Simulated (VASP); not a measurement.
Runs of VASP 6.6.1 on K3Ge. The structure is cubic, space group Fm-3m (No. 225). The conventional cell has a = 8.622 Å, b = 8.622 Å, c = 8.622 Å, α = 90.00°, β = 90.00°, γ = 90.00°. K (site symmetry -43m) has 10 K at 3.73 to 4.31 Å and 4 Ge at 3.73 Å within 4.9 Å. Within 4.9 Å of K (site symmetry m-3m) lie 8 K at 3.73 Å and 6 Ge at 4.31 Å. Within 4.9 Å of Ge (site symmetry m-3m) lie 14 K at 3.73 to 4.31 Å. 

```csv
spin,k mesh,smearing,gap on the mesh (eV),pressure (GPa),moment (μB)
off,4 × 4 × 4,methfessel-paxton 0.1 eV,none,0.0,-
collinear,1 × 1 × 5,gaussian 0.1 eV,none,0.5,(a)
collinear,1 × 1 × 1,gaussian 0.1 eV,-,4.6,3.00
collinear,1 × 1 × 1,methfessel-paxton 0.136057 eV,-,4.6,3.00
```

Alike in all rows: task single point; level PBE; potentials or basis VASP PAW PBE potentials, release 64 (K_sv, Ge_d); cell as given; cutoff (eV) 500.

Problem. Fill in the values left out.

Solution. (a) 1.40.

Caveats: some runs use coarse meshes.

A k mesh can miss the band edges, and the runs leave out spin-orbit coupling on Ge.

A gap of «none» marks levels without a gap at the run's occupations.

Time and hardware: 4 timed runs behind this (PBE single point; inputs of 4 atoms) needed 27 to 96 s of wall time each, on one MPI rank of various AMD EPYC and Intel Xeon processors. Launch command of the longest: `mpirun -np 1 vasp_std > vasp.out`. The hosts were shared, so the times are rough.
